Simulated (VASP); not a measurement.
Ta7Si12, 19 atoms in the cell. The cell holds a slab with vacuum, 19 atoms: a = 4.806 Å, b = 6.597 Å, c = 23.324 Å, α = 90.00°, β = 90.00°, γ = 90.00°. 

- Program: VASP 6.6.1
- Task: single point
- Functional: PBE
- Potentials or basis: VASP PAW PBE potentials, release 64 (Ta_pv, Si)
- Cutoff: 520 eV
- k mesh: 7 × 6 × 1
- Occupations: gaussian, width 0.1 eV
- Spin: no spin polarisation
- Dipole correction: yes
- Further INCAR settings: LREAL = Auto; ALGO = Normal; EDIFF = 1e-06; NBANDS = 78

Potentials or basis: VASP PAW PBE potentials, release 64 (Ta_pv, Si).

Launch:

```sh
$ cat potpaw_PBE.64/Ta_pv/POTCAR potpaw_PBE.64/Si/POTCAR > POTCAR
$ mpirun -np 1 vasp_std > vasp.out
```

Hardware: 1 thread of AMD EPYC 9R45 96-Core Processor (Zen 5) (shared host).

Q: How long does it take, and how much memory?

A: Wall time 21 min on 1 thread of AMD EPYC 9R45 96-Core Processor (Zen 5), with other jobs on the host, peak memory 0.96 GiB. Counts: scf iterations 27, k points 16.
